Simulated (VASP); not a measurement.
# CsPbCl3 (Pm-3m) in VASP: further runs, part 2 of 3

VASP 6.6.1. The steps go on from the part before.

## 3. Relaxation of cell and atoms, PBEsol, target pressure 10 GPa, at which the enthalpy is minimised

INCAR

```
ALGO = Normal
EDIFF = 1E-6
EDIFFG = -0.01
ENCUT = 600
GGA = PS
IBRION = 2
ISIF = 3
ISMEAR = -1
LASPH = True
LCHARG = False
LREAL = False
LWAVE = False
NELM = 100
NSW = 60
PREC = Accurate
PSTRESS = 100.0
SIGMA = 0.05
```

KPOINTS

```
k-points
0
Gamma
  5 5 5
```

POSCAR

```
CsPbCl3
1.0
    5.6050000000      0.0000000000      0.0000000000
    0.0000000000      5.6050000000      0.0000000000
    0.0000000000      0.0000000000      5.6050000000
Pb Cs Cl
1 1 3
Direct
    0.5000000000      0.5000000000      0.5000000000
    0.0000000000      0.0000000000      0.0000000000
    0.5000000000      0.0000000000      0.5000000000
    0.0000000000      0.5000000000      0.5000000000
    0.5000000000      0.5000000000      0.0000000000
```

Potentials or basis: VASP PAW PBE potentials, release 64 (Pb_d, Cs_sv, Cl).

On the command line:

```
> cat potpaw_PBE.64/Pb_d/POTCAR potpaw_PBE.64/Cs_sv/POTCAR potpaw_PBE.64/Cl/POTCAR > POTCAR
> mpirun -np 1 vasp_std > vasp.out
```

OUTCAR:

```text
EDIFF = 1E-6
   EDIFFG = -0.01
   ENCUT = 600
   GGA = PS
   IBRION = 2
   ISIF = 3
   ISMEAR = -1
   LASPH = True
   LREAL = False
   NELM = 100
   NSW = 60
   PREC = Accurate
   PSTRESS = 100.0

 ion  position               nearest neighbor table
   1  0.500  0.500  0.500-   3 2.80   4 2.80   5 2.80   5 2.80   3 2.80   4 2.80
   2  0.000  0.000  0.000-
   3  0.500  0.000  0.500-   1 2.80   1 2.80
   4  0.000  0.500  0.500-   1 2.80   1 2.80
   5  0.500  0.500  0.000-   1 2.80   1 2.80

  LATTYP: Found a simple cubic cell.
 ALAT       =     5.6050000000

  Lattice vectors:

 A1 = (   5.6050000000,   0.0000000000,   0.0000000000)
 A2 = (   0.0000000000,   5.6050000000,   0.0000000000)
 A3 = (   0.0000000000,   0.0000000000,   5.6050000000)

Analysis of symmetry for initial positions (statically):
=====================================================================
 Subroutine PRICEL returns:
 Original cell was already a primitive cell.

 Routine SETGRP: Setting up the symmetry group for a
 simple cubic supercell.

 Subroutine GETGRP returns: Found 48 space group operations
 (whereof 48 operations were pure point group operations)
 out of a pool of 48 trial point group operations.

The static configuration has the point symmetry O_h .

Analysis of symmetry for dynamics (positions and initial velocities):
=====================================================================
 Subroutine PRICEL returns:
 Original cell was already a primitive cell.

 Routine SETGRP: Setting up the symmetry group for a
 simple cubic supercell.

 Subroutine GETGRP returns: Found 48 space group operations
 (whereof 48 operations were pure point group operations)
 out of a pool of 48 trial point group operations.

The dynamic configuration has the point symmetry O_h .

 Subroutine INISYM returns: Found 48 space group operations
 (whereof 48 operations are pure point group operations),
 and found     1 'primitive' translations

----------------------------------------------------------------------------------------

                                     Primitive cell

  volume of cell :     176.0868

  direct lattice vectors                    reciprocal lattice vectors
     5.605000000  0.000000000  0.000000000     0.178412132  0.000000000  0.000000000
     0.000000000  5.605000000  0.000000000     0.000000000  0.178412132  0.000000000
     0.000000000  0.000000000  5.605000000     0.000000000  0.000000000  0.178412132

  length of vectors
     5.605000000  5.605000000  5.605000000     0.178412132  0.178412132  0.178412132

  position of ions in fractional coordinates (direct lattice)
     0.500000000  0.500000000  0.500000000
     0.000000000  0.000000000  0.000000000
     0.500000000  0.000000000  0.500000000
     0.000000000  0.500000000  0.500000000
     0.500000000  0.500000000  0.000000000

  ion indices of the primitive-cell ions
   primitive index   ion index
                 1           1
                 2           2
                 3           3
                 4           4
                 5           5

[... 23 lines left out ...]

 Found     10 irreducible k-points:

 Following reciprocal coordinates:
            Coordinates               Weight
  0.000000  0.000000  0.000000      1.000000
  0.200000  0.000000  0.000000      6.000000
  0.400000  0.000000  0.000000      6.000000
  0.200000  0.200000  0.000000     12.000000
  0.400000  0.200000  0.000000     24.000000
  0.400000  0.400000  0.000000     12.000000
  0.200000  0.200000  0.200000      8.000000
  0.400000  0.200000  0.200000     24.000000
  0.400000  0.400000  0.200000     24.000000
  0.400000  0.400000  0.400000      8.000000
   k-points           NKPTS =     10   k-points in BZ     NKDIM =     10   number of bands    NBANDS=     26
   number of dos      NEDOS =    301   number of ions     NIONS =      5
   total plane-waves  NPLWV = 110592
   dimension x,y,z NGX =    48 NGY =   48 NGZ =   48
   dimension x,y,z NGXF=    96 NGYF=   96 NGZF=   96
   ions per type =               1   1   3
   NGX,Y,Z   is equivalent  to a cutoff of  14.24, 14.24, 14.24 a.u.
   NGXF,Y,Z  is equivalent  to a cutoff of  28.47, 28.47, 28.47 a.u.
 SYSTEM =  unknown system
   PREC   = accura    normal or accurate (medium, high low for compatibility)
   ISTART =      0    job   : 0-new  1-cont  2-samecut
   ICHARG =      2    charge: 1-file 2-atom 10-const
   ISPIN  =      1    spin polarized calculation?
   LNONCOLLINEAR =      F non collinear calculations
   LSORBIT =      F    spin-orbit coupling
   LASPH  =      T    aspherical Exc in radial PAW
   ENCUT  =  600.0 eV  44.10 Ry    6.64 a.u.  11.19 11.19 11.19*2*pi/ulx,y,z
   NELM   =    100;   NELMIN=  2; NELMDL= -5     # of ELM steps
   EDIFF  = 0.1E-05   stopping-criterion for ELM
   LREAL  =      F    real-space projection
   EDIFFG = -.1E-01   stopping-criterion for IOM
   NSW    =     60    number of steps for IOM
   IBRION =      2    ionic relax: 0-MD 1-quasi-New 2-CG
   NFREE  =      1    steps in history (QN), initial steepest desc. (CG)
   ISIF   =      3    stress and relaxation
   ISYM   =      2    0-nonsym 1-usesym 2-fastsym
   POTIM  = 0.5000    time-step for ionic-motion
   TEBEG  =    0.0;   TEEND  =   0.0 temperature during run
   PSTRESS=  100.0 pullay stress
   NELECT =      44.0000    total number of electrons
   NUPDOWN=      -1.0000    fix difference up-down
   EMIN   =  10.00;   EMAX   =-10.00  energy-range for DOS
   EFERMI =   0.00;   METHOD = LEGACY
   ISMEAR =    -1;   SIGMA  =   0.05  broadening in eV -4-tet -1-fermi 0-gaus
   EFERMI_NEDOS =   21; number of points for ismear=-14 and -15
   IALGO  =     38    algorithm
   IMIX   =      4    mixing-type and parameters
     AMIX     =   0.40;   BMIX     =  1.00
     AMIX_MAG =   1.60;   BMIX_MAG =  1.00
  volume/ion in A,a.u.               =      35.22       237.66
  Fermi-wavevector in a.u.,A,eV,Ry     =   1.031138  1.948568 14.466333  1.063245
  Thomas-Fermi vector in A             =   2.165271
   LORBIT       =      0    0 simple, 1 ext, 2 COOP (PROOUT), +10 PAW based schemes
   GGA     = PS    functional components
   LHFCALC =     F    Hartree Fock is set to
   AEXX    =    0.0000 exact exchange contribution
   IVDW    =     0    specifies the selected vdW correction
   LEPSILON=     F    determine dielectric tensor
   LRPA    =     F    only Hartree local field effects (RPA)
 conjugate gradient relaxation of ions
 non-spin polarized calculation
  energy-cutoff  :      600.00
  volume of cell :      176.09
 maximum number of plane-waves:      5896
 NGX is ok and might be reduce to    48

--------------------------------------- Ionic step        1  -------------------------------------------

 number of electron      43.9999992 magnetization

 Free energy of the ion-electron system (eV)
  ---------------------------------------------------
  ext. energy  EPLUGINS =         0.00000000
  ---------------------------------------------------
  free energy    TOTEN  =       -18.39072536 eV

  energy without entropy =      -18.39072536  energy(sigma->0) =      -18.39072536

------------------------ aborting loop because EDIFF is reached ----------------------------------------

  FORCE on cell =-STRESS in cart. coord.  units (eV):
  Direction    XX          YY          ZZ          XY          YZ          ZX
  --------------------------------------------------------------------------------------
  -------------------------------------------------------------------------------------
  Total        0.1534222      0.1534222      0.1534222      0.0000000      0.0000000     -0.0000000
  in kB        1.3959569      1.3959569      1.3959569      0.0000000      0.0000000     -0.0000000
  external PRESSURE =     -98.6040431 kB  Pullay stress =     100.0000000 kB
[... 28 lines left out ...]
--------------------------------------- Ionic step        2  -------------------------------------------

 number of electron      44.0000003 magnetization

 E-fermi :   6.3931     XC(G=0):  -9.5843

 val. band max:        5.4733776836   @ k =   0.4000   0.4000   0.4000
 cond. band min:       7.3484635518   @ k =   0.4000   0.4000   0.4000
 fundamental gap:      1.8750858682
 Fermi energy:         6.3931311293

 k-point     1 :       0.0000    0.0000    0.0000
  band No.  band energies     occupation
      1     -16.8365      2.00000
      2     -12.8221      2.00000
      3     -12.8221      2.00000
      4     -12.3359      2.00000
      5     -11.6039      2.00000
      6     -11.6039      2.00000
[... 442 lines left out ...]
--------------------------------------- Ionic step        6  -------------------------------------------

 number of electron      44.0000002 magnetization

 Free energy of the ion-electron system (eV)
  ---------------------------------------------------
  ext. energy  EPLUGINS =         0.00000000
  ---------------------------------------------------
  free energy    TOTEN  =       -17.46531801 eV

  energy without entropy =      -17.46531801  energy(sigma->0) =      -17.46531801

 E-fermi :   5.0573     XC(G=0):  -9.0732

 val. band max:        3.9777814867   @ k =   0.4000   0.4000   0.4000
 cond. band min:       6.1868054400   @ k =   0.4000   0.4000   0.4000
 fundamental gap:      2.2090239533
 Fermi energy:         5.0572645686

 k-point     1 :       0.0000    0.0000    0.0000
  band No.  band energies     occupation
      1     -17.7852      2.00000
      2     -13.4652      2.00000
      3     -13.4652      2.00000
      4     -12.7141      2.00000
      5     -12.6385      2.00000
      6     -12.6385      2.00000
[... 315 lines left out ...]
  energy  without entropy=      -17.4653180091  energy(sigma->0) =      -17.46531801

  enthalpy is  TOTEN    =        -8.7099037180 eV   P V=        8.7554142912

 reached required accuracy - stopping structural energy minimisation
```

OSZICAR:

```text
N       E                     dE             d eps       ncg     rms          rms(c)
DAV:   1     0.448069961365E+03    0.44807E+03   -0.20953E+04   520   0.172E+03
DAV:   2     0.468545056923E+02   -0.40122E+03   -0.39144E+03   618   0.371E+02
DAV:   3    -0.158442771743E+02   -0.62699E+02   -0.61240E+02   622   0.150E+02
[... 57 lines left out ...]
DAV:   3    -0.174653128309E+02    0.21513E-03   -0.81087E-04   714   0.380E-01    0.360E-02
DAV:   4    -0.174653136665E+02   -0.83565E-06   -0.28153E-05   796   0.473E-02    0.243E-02
DAV:   5    -0.174653168875E+02   -0.32210E-05   -0.48172E-06   606   0.319E-02    0.519E-03
DAV:   6    -0.174653180557E+02   -0.11682E-05   -0.89449E-07   374   0.700E-03    0.824E-04
DAV:   7    -0.174653180093E+02    0.46466E-07   -0.12464E-07   286   0.382E-03
   6 F= -.87099037E+01 E0= -.87099037E+01  d E =-.387925E-03
```

CONTCAR:

```text
CsPbCl3
   1.00000000000000
     5.1959196654733679    0.0000000000000000   -0.0000000000000000
     0.0000000000000000    5.1959196654733679   -0.0000000000000000
     0.0000000000000000    0.0000000000000000    5.1959196654733679
  Pb              Cs              Cl
     1     1     3
Direct
     0.5000000000000000    0.5000000000000000    0.5000000000000000
     0.0000000000000000    0.0000000000000000    0.0000000000000000
     0.5000000000000000    0.0000000000000000    0.5000000000000000
     0.0000000000000000    0.5000000000000000    0.5000000000000000
     0.5000000000000000    0.5000000000000000    0.0000000000000000

  0.00000000E+00  0.00000000E+00  0.00000000E+00
  0.00000000E+00  0.00000000E+00  0.00000000E+00
  0.00000000E+00  0.00000000E+00  0.00000000E+00
  0.00000000E+00  0.00000000E+00  0.00000000E+00
  0.00000000E+00  0.00000000E+00  0.00000000E+00
```

It took 7.4 min on 1 thread of AMD EPYC 7R43 (Zen 3), shared host; peak memory 0.32 GiB.

What came out:

| Property | Result |
| --- | --- |
| Free energy | -17.4653 eV |
| Relaxed volume | 28.06 Å³/atom |
| Relaxed cell | a = 5.196 Å, b = 5.196 Å, c = 5.196 Å, α = 90.00°, β = 90.00°, γ = 90.00° |
| Space group after relaxing (to 0.1 Å) | Pm-3m (No. 221) |
| Energy change on relaxing (the run minimises the enthalpy) | +185.1 meV/atom |
| Ionic steps | 6 |
| Pressure after relaxing | 10.0 GPa |
| Band gap on the k mesh | 2.21 eV |

The path:
```csv
step,energy change (eV),largest force (eV/Å),pressure (GPa),volume (Å³)
1,0.0000,0.0000,0.14,176.09
2,2.1200,0.0000,18.29,126.43
3,0.9164,0.0000,9.93,140.42
4,0.9579,0.0000,10.24,139.76
5,0.9072,0.0000,9.86,140.57
6,0.9254,0.0000,10.00,140.28
```

Final structure:
```yaml
crystal:
  lattice:
    - [5.19592, 0.00000, 0.00000]
    - [0.00000, 5.19592, 0.00000]
    - [0.00000, 0.00000, 5.19592]
  atoms:
    - { symbol: Pb, position: [0.50000, 0.50000, 0.50000] }
    - { symbol: Cs, position: [0.00000, 0.00000, 0.00000] }
    - { symbol: Cl, position: [0.50000, 0.00000, 0.50000] }
    - { symbol: Cl, position: [0.00000, 0.50000, 0.50000] }
    - { symbol: Cl, position: [0.50000, 0.50000, 0.00000] }
```

Caveat: the cell is relaxed towards a set pressure, so the run minimises the enthalpy, not the energy; the volume moved by over 15 % at a fixed basis, so the end points are rough; the PAW data sets were made with another functional, which shifts forces and pressure a little; spin-orbit coupling is left out, which moves the levels of the heavy elements; an odd mesh through Γ misses points on the zone boundary, where band edges can lie.

## 4. Relaxation of cell and atoms, PBEsol, target pressure 20 GPa, at which the enthalpy is minimised

INCAR

```
SYSTEM = CsPbCl3
  PREC = Accurate
  ENCUT = 600
  EDIFF = 1E-6
  ISMEAR = -1
  SIGMA = 0.05
  LREAL = .False.
  LASPH = .True.
  NELM = 100
  ALGO = Normal
  ISIF = 3
  LWAVE = .False.
  LCHARG = .False.
  GGA = PS
  IBRION = 2
  NSW = 60
  EDIFFG = -0.01
  PSTRESS = 200.0
```

KPOINTS

```
Automatic mesh
0
Gamma
  5 5 5
  0 0 0
```

POSCAR is that of step 3.

On the command line:

```
> cat potpaw_PBE.64/Pb_d/POTCAR potpaw_PBE.64/Cs_sv/POTCAR potpaw_PBE.64/Cl/POTCAR > POTCAR
> mpirun -np 1 vasp_std > vasp.out
```

Run time: 5.9 min. Hardware: 1 thread of AMD EPYC 7R43 (Zen 3), shared host; peak memory 0.35 GiB.

Results (log left out):

```yaml
Free_energy: -16.0109 eV
Relaxed_volume: 24.85 Å³/atom
Relaxed_cell: a = 4.990 Å, b = 4.990 Å, c = 4.990 Å, α = 90.00°, β = 90.00°, γ = 90.00°
Space_group_after_relaxing_to_0.1_Å: Pm-3m (No. 221)
Energy_change_on_relaxing_the_run_minimises_the_enthalpy: +476.0 meV/atom
Ionic_steps: 5
Pressure_after_relaxing: 20.0 GPa
Band_gap_on_the_k_mesh: 1.82 eV
```

The path:
```
step  energy change (eV)  largest force (eV/Å)  pressure (GPa)  volume (Å³)
   1              0.0000                0.0000            0.14       176.09
   2             13.2371                0.0000           89.08        86.62
   3              1.9799                0.0000           17.36       127.68
   4              2.2607                0.0000           19.22       125.22
   5              2.3798                0.0000           20.00       124.25
```

Final structure:
```
Pb Cs Cl
1.0
     4.98998    0.00000    0.00000
     0.00000    4.98998    0.00000
     0.00000    0.00000    4.98998
Pb Cs Cl
1 1 3
Direct
  0.50000 0.50000 0.50000
  0.00000 0.00000 0.00000
  0.50000 0.00000 0.50000
  0.00000 0.50000 0.50000
  0.50000 0.50000 0.00000
```

Levels at points of the mesh, in eV from the valence-band top:
```
           k point  band 18  band 19  band 20  band 21  band 22  band 23  band 24  band 25  band 26
(0.00, 0.00, 0.00)    -4.63    -4.63    -4.20    -4.20    -4.20     2.32     2.32     2.46     3.46
```

Caveat: the cell is relaxed towards a set pressure, so the run minimises the enthalpy, not the energy; the volume moved by over 15 % at a fixed basis, so the end points are rough; the PAW data sets were made with another functional, which shifts forces and pressure a little; spin-orbit coupling is left out, which moves the levels of the heavy elements; an odd mesh through Γ misses points on the zone boundary, where band edges can lie. A hybrid or GW would open this gap; PBEsol tends to underestimate it.

(Continued in part 3 of 3.)
